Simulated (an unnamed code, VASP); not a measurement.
**B2O: VASP beside the unnamed code**

Contents of INCAR:

```
SYSTEM = B2O
PREC = Accurate
ENCUT = 520
EDIFF = 1E-6
ISMEAR = 0
SIGMA = 0.15
LREAL = .False.
LASPH = .True.
NELM = 80
ALGO = Fast
ISIF = 2
LWAVE = .False.
LCHARG = .False.
GGA = PE
IVDW = 12
NBANDS = 21
```

KPOINTS

```
regular mesh
0
Gamma
  21 21 6
  0 0 0
```

Contents of POSCAR:

```
B2O
1.0
    2.5447823694      0.0000000000      0.0000000000
   -1.2723911847      2.2038461790      0.0000000000
    0.0000000000      0.0000000000     10.0714851832
B O
4 2
Direct
    0.0000000000      0.0000000000      0.4099026039
    0.0000000000      0.0000000000      0.5900973961
    0.6666666667      0.3333333333      0.0293462865
    0.3333333333      0.6666666667      0.9706537135
    0.6666666667      0.3333333333      0.3525784977
    0.3333333333      0.6666666667      0.6474215023
```

Input for the unnamed code:

```yaml
crystal:
  lattice:
    - [2.5447823694, 0.0, 0.0]
    - [-1.2723911847, 2.203846179, 0.0]
    - [0.0, 0.0, 10.0714851832]
  atoms:
    - { symbol: B, position: [0.0, 0.0, 0.4099026039] }
    - { symbol: B, position: [0.0, 0.0, 0.5900973961] }
    - { symbol: B, position: [0.6666666667, 0.3333333333, 0.0293462865] }
    - { symbol: B, position: [0.3333333333, 0.6666666667, 0.9706537135] }
    - { symbol: O, position: [0.6666666667, 0.3333333333, 0.3525784977] }
    - { symbol: O, position: [0.3333333333, 0.6666666667, 0.6474215023] }
basis:
  ecutwfc: 520.0
kpoints:
  mp_grid: { grid: [21, 21, 6] }
hamiltonian:
  xc: pbe
  dispersion: d3bj
scf:
  occupations: { method: gaussian, width: 0.15 }
output:
  forces: true
  stress: true
  eigenvalues: true
```

Alike in both runs: task single point; functional PBE; dispersion D3(BJ); k mesh 21 × 21 × 6; occupations gaussian, width 0.15 eV; no spin polarisation.

|  | VASP | unnamed code |
| --- | --- | --- |
| version | VASP 6.6.1 | unnamed code |
| potentials or method | VASP PAW PBE potentials, release 64 (B, O) | scalar-relativistic, plane waves, PAW |
| plane-wave cutoff (eV) | 520 | 520 |
| valence electrons in the cell | 24 | 24 |

|  | VASP | unnamed code | unnamed code less VASP |
| --- | --- | --- | --- |
| gap on the k mesh at the Fermi level (eV) | none | none | - |
| pressure (GPa) | -3.8 | -4.1 | -0.23 |
| traceless stress, the component that is largest in VASP (GPa) | -3.80 | -3.37 | +0.429 |
| rms of the force components (eV/Å) | 0.226 | 0.227 | +0.0011 |

Atom by atom the forces differ by 0.006 eV/Å (rms over components). A gap of «none» marks a metal or a gap that the smearing closes.

Cost of the runs:

|  | VASP | unnamed code |
| --- | --- | --- |
| wall time | not given | 9.7 s |
| run on | 1 core | 2 threads |
| processor | virtual AMD Turin | Arm Neoverse V1 |
| launch command | `mpirun -np 1 vasp_std > vasp.out` | `dft run input.yaml --threads 2 --pin off --max-ram 4096MiB --backend cpu --events-out ev --progress --plain --runs-dir out` |

Each time is that of a single run on a shared host, so it is rough. A run may also have computed things that aren't shown. The unnamed code was a development build.
